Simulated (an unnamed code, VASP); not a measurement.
# Si: VASP beside the unnamed code

```
Si
1.0
     0.00000    2.71681    2.71681
     2.71681    0.00000    2.71681
     2.71681    2.71681    0.00000
Si
2
Direct
  0.25000 0.25000 0.25000
  0.00000 0.00000 0.00000
```

Alike in both runs: functional PBEsol; k mesh 16 × 16 × 16; occupations fermi-dirac, width 0.05 eV; no spin polarisation.

The unnamed code relaxed the structure, and its values are those at the end. VASP's run is a single point on that final structure, the one shown.

|  | VASP | unnamed code |
| --- | --- | --- |
| version | VASP 6.6.1 | unnamed code |
| potentials or method | VASP PAW PBE potentials, release 64 (Si) | PAW with the unnamed code's default frozen-core files, scalar-relativistic |
| plane-wave cutoff (eV) | 520 | 420 |
| valence electrons in the cell | 8 | 8 |

The unnamed code gave:

| Quantity | Value |
| --- | --- |
| pressure (GPa) | 0.0 |

Problem. Estimate VASP's values.

Solution. Pressure (GPa): 0.1.

VASP's potentials were made for PBE, not for PBEsol.

Time and hardware:

|  | VASP | unnamed code |
| --- | --- | --- |
| wall time | not given | 7.6 s |
| run on | 1 core | 1 thread |
| processor | Intel Xeon 6975P-C (Granite Rapids) | Arm Neoverse V2 |
| launch command | `mpirun -np 1 vasp_std > vasp.out` | `dft run input.yaml --threads 1 --pin off --max-ram 3072MiB --backend cpu --events-out ev --progress --plain --runs-dir out` |

Each time is that of a single run on a host shared with other jobs, which can slow it. The unnamed code's time covers its whole relaxation, of 4 steps. The unnamed code was a development build. These times show the scale of the cost.
